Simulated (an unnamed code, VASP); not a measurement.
# SrMo2 in VASP and in the unnamed code

```
Sr Mo
1.0
     1.62856    0.94025    6.30554
    -1.62856    0.94025    6.30554
     0.00000   -1.88050    6.30554
Sr Mo
1 2
Direct
  0.00000 0.00000 0.00000
  0.74840 0.74840 0.74840
  0.58490 0.58490 0.58490
```

Alike in both runs: task single point; functional PBE; k mesh 6 × 6 × 6; occupations gaussian, width 0.1 eV; no spin polarisation.

|  | VASP | unnamed code |
| --- | --- | --- |
| version | VASP 6.6.1 | unnamed code |
| potentials or method | VASP PAW PBE potentials, release 64 (Sr_sv, Mo_sv) | scalar-relativistic, plane waves, PAW |
| plane-wave cutoff (eV) | 520 | 420 |
| valence electrons in the cell | 38 | 38 |

```csv
,VASP,unnamed code,unnamed code less VASP
gap on the k mesh at the Fermi level (eV),none,none,-
pressure (GPa),26.2,23.5,-2.77
"traceless stress, the component that is largest in VASP (GPa)",1.55,1.08,-0.471
rms of the force components (eV/Å),2.767,2.589,-0.1780
```

Atom by atom the forces differ by 0.178 eV/Å (rms over components). A gap of «none» marks a metal or a gap that the smearing closes.

The k mesh is coarse, so the values compare programs but aren't converged.

How long it took:

|  | VASP | unnamed code |
| --- | --- | --- |
| wall time | not given | 3 s |
| run on | 1 core | 1 thread |
| processor | AMD EPYC 7R13 (Zen 3) | Intel Xeon 6975P-C (Granite Rapids) |
| launch command | `mpirun -np 1 vasp_std > vasp.out` | `dft run input.yaml --threads 1 --pin off --max-ram 2560MiB --backend cpu --events-out ev --progress --plain --runs-dir out` |

Each run was timed once on a shared host, so it is rough. A time includes anything else that the run computed. The unnamed code was a development build.
